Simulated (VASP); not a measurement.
# GaP in VASP: notebook, part 2 of 2

VASP 6.6.1. Earlier steps stand in the parts before.

## Step 4: Single point, PBE

This run uses another cell than the first one.

Input file INCAR:

```
SYSTEM = GaP
PREC = Accurate ; ENCUT = 400
EDIFF = 1E-6 ; ISMEAR = 0
SIGMA = 0.02 ; LREAL = .FALSE.
LASPH = .TRUE. ; NELM = 120
ALGO = Normal ; ISIF = 2
LWAVE = .FALSE. ; LCHARG = .TRUE.
LDIPOL = .TRUE. ; IDIPOL = 3
DIPOL = 0.5 0.5 0.500 ; GGA = PE
LELF = .TRUE. ; LVHAR = .TRUE.
LVACPOTAV = .TRUE. ; NBANDS = 16
GGA_COMPAT = .FALSE. ; NELMDL = -8
```

Input file KPOINTS:

```
regular mesh
0
G
  9 9 1
  0 0 0
```

Input file POSCAR:

```
GaP
1.0
    3.7530000000      0.0000000000      0.0000000000
   -1.8765000000      3.2501933404      0.0000000000
    0.0000000000      0.0000000000     28.0000000000
Ga P
1 1
Direct
    0.3333333333      0.6666666667      0.5178571429
    0.6666666667      0.3333333333      0.4821428571
```

Potentials or basis: VASP PAW PBE potentials, release 64 (Ga_d, P).

Run with:

```bash
$ cat potpaw_PBE.64/Ga_d/POTCAR potpaw_PBE.64/P/POTCAR > POTCAR
$ mpirun -np 1 vasp_std > vasp.out
```

OUTCAR:

```text
SYSTEM = GaP
   PREC = Accurate
   ENCUT = 400
   EDIFF = 1E-6
   ISMEAR = 0
   LREAL = .FALSE.
   LASPH = .TRUE.
   NELM = 120
   ISIF = 2
   GGA = PE
   NELMDL = -8

 ion  position               nearest neighbor table
   1  0.333  0.667  0.518-   2 2.39   2 2.39   2 2.39
   2  0.667  0.333  0.482-   1 2.39   1 2.39   1 2.39

  LATTYP: Found a hexagonal cell.
 ALAT       =     3.7530000000
 C/A-ratio  =     7.4606981082

  Lattice vectors:

 A1 = (   3.7530000000,   0.0000000000,   0.0000000000)
 A2 = (  -1.8765000000,   3.2501933404,   0.0000000000)
 A3 = (   0.0000000000,   0.0000000000,  28.0000000000)

Analysis of symmetry for initial positions (statically):
=====================================================================
 Subroutine PRICEL returns:
 Original cell was already a primitive cell.

 Routine SETGRP: Setting up the symmetry group for a
 hexagonal supercell.

 Subroutine GETGRP returns: Found  6 space group operations
 (whereof  6 operations were pure point group operations)
 out of a pool of 24 trial point group operations.

The static configuration has the point symmetry C_3v.

[... 150 lines left out ...]

 E-fermi :  -2.8290     XC(G=0):  -1.6907

 val. band max:       -2.9490368041   @ k =   0.0000   0.0000   0.0000
 cond. band min:      -2.6403087733   @ k =   0.4444   0.1111   0.0000
 fundamental gap:      0.3087280308
 Fermi energy:        -2.8290482324

 k-point     1 :       0.0000    0.0000    0.0000
  band No.  band energies     occupation
      1     -17.8134      2.00000
      2     -17.7535      2.00000
      3     -17.7535      2.00000
      4     -17.6426      2.00000
      5     -17.6426      2.00000
      6     -14.3696      2.00000
[... 205 lines left out ...]
      3     -17.7619      2.00000
      4     -17.6447      2.00000
      5     -17.6107      2.00000
      6     -12.1123      2.00000
[... 8 lines left out ...]
     15       4.5169      0.00000
     16       4.9624      0.00000

------------------------ aborting loop because EDIFF is reached ----------------------------------------

  FORCE on cell =-STRESS in cart. coord.  units (eV):
  Direction    XX          YY          ZZ          XY          YZ          ZX
  --------------------------------------------------------------------------------------
  -------------------------------------------------------------------------------------
  Total        0.4021079      0.4021079     -2.1292885      0.0000000      0.0000000      0.0000000
  in kB        1.8862855      1.8862855     -9.9884777      0.0000000      0.0000000      0.0000000
  external PRESSURE =      -2.0719689 kB  Pullay stress =       0.0000000 kB

 VOLUME and BASIS-vectors are now :
 -----------------------------------------------------------------------------
  energy-cutoff  :      400.00
  volume of cell :      341.54
      direct lattice vectors                 reciprocal lattice vectors
     3.753000000  0.000000000  0.000000000     0.266453504  0.153837002  0.000000000
    -1.876500000  3.250193340  0.000000000     0.000000000  0.307674004  0.000000000
     0.000000000  0.000000000 28.000000000     0.000000000  0.000000000  0.035714286

 POSITION                                       TOTAL-FORCE (eV/Angst)
 -----------------------------------------------------------------------------------
     -0.00000      2.16680     14.50000         0.000000     -0.000000     -2.077070
      1.87650      1.08340     13.50000        -0.000000      0.000000      2.077070
 -----------------------------------------------------------------------------------
    total drift:                                0.000000      0.000000     -0.000355

  FREE ENERGIE OF THE ION-ELECTRON SYSTEM (eV)
  ---------------------------------------------------
  free  energy   TOTEN  =        -7.7318871419 eV

  energy  without entropy=       -7.7318871419  energy(sigma->0) =       -7.73188714

 vacuum level on the upper side and lower side of the slab         0.215         1.893
```

OSZICAR:

```text
N       E                     dE             d eps       ncg     rms          rms(c)
DAV:   1     0.676550463324E+02    0.67655E+02   -0.64831E+03   480   0.675E+02
DAV:   2    -0.145949125610E+01   -0.69115E+02   -0.66786E+02   456   0.155E+02
DAV:   3    -0.810426656587E+01   -0.66448E+01   -0.65827E+01   512   0.490E+01
[... 18 lines left out ...]
DAV:  22    -0.773185595987E+01   -0.20789E-04   -0.47146E-07   448   0.416E-03    0.119E-03
DAV:  23    -0.773187908525E+01   -0.23125E-04   -0.12047E-06   408   0.535E-03    0.102E-03
DAV:  24    -0.773188380831E+01   -0.47231E-05   -0.63020E-08   448   0.128E-03    0.377E-04
DAV:  25    -0.773188658669E+01   -0.27784E-05   -0.51547E-08   376   0.107E-03    0.271E-04
DAV:  26    -0.773188714192E+01   -0.55523E-06   -0.72233E-09   424   0.565E-04
   1 F= -.77318871E+01 E0= -.77318871E+01  d E =-.650583E-19
```

stdout:

```text
POSCAR found type information on POSCAR GaP
 POSCAR found :  2 types and       2 ions
 scaLAPACK will be used
 LDA part: xc-table for (Slater+PW92), standard interpolation
 POSCAR, INCAR and KPOINTS ok, starting setup
 FFT: planning ... GRIDC
 FFT: planning ... GRID_SOFT
 FFT: planning ... GRID
 WAVECAR not read
 entering main loop
 -----------------------------------------------------------------------------
|                                                                             |
|           W    W    AA    RRRRR   N    N  II  N    N   GGGG   !!!           |
|           W    W   A  A   R    R  NN   N  II  NN   N  G    G  !!!           |
|           W    W  A    A  R    R  N N  N  II  N N  N  G       !!!           |
|           W WW W  AAAAAA  RRRRR   N  N N  II  N  N N  G  GGG   !            |
|           WW  WW  A    A  R   R   N   NN  II  N   NN  G    G                |
|           W    W  A    A  R    R  N    N  II  N    N   GGGG   !!!           |
|                                                                             |
|     Did not find any points to average over, which means that no vacuum     |
|     field-free region was found. Please increase the size of  your cell     |
|     in the dimension of the dipole correction to obtain accurate            |
|     workfunction values.                                                    |
|                                                                             |
 -----------------------------------------------------------------------------
```

It took 91 s on 1 thread of AMD EPYC (Zen 4), shared host; peak memory 0.3 GiB.

What came out:

```yaml
Free_energy: -7.7319 eV
Largest_force: 2.077 eV/Å
Band_gap_on_the_k_mesh: 0.31 eV (least direct gap 0.79 eV)
```

Forces in eV/Å, atoms in the order of the input:
```
Ga   0.000  0.000 -2.077
P    0.000  0.000  2.077
```

Caveat: semilocal functionals underestimate gaps, and a narrow one can read as zero.

## Step 5: Overview

| cell | gap on the mesh (eV) | largest force (eV/Å) |
| --- | --- | --- |
| a = 4.053, b = 4.053, c = 28.000 Å, angles 90.0, 90.0, 120.0°, 2 atoms, atomic positions A | 1.47 | 1.04 |
| a = 3.953, b = 3.953, c = 28.000 Å, angles 90.0, 90.0, 120.0°, 2 atoms, atomic positions B | 1.17 | 0.05 |
| a = 3.753, b = 3.753, c = 28.000 Å, angles 90.0, 90.0, 120.0°, 2 atoms, atomic positions C | 0.31 | 2.08 |

Alike in all rows: task single point; level PBE; potentials or basis VASP PAW PBE potentials, release 64 (Ga_d, P); no spin polarisation; k mesh 9 × 9 × 1; cutoff (eV) 400; smearing gaussian 0.02 eV.

Caveats: semilocal functionals underestimate gaps, and a narrow one can read as zero (at least some runs).

Absolute energies hang on the potentials; compare differences alone.
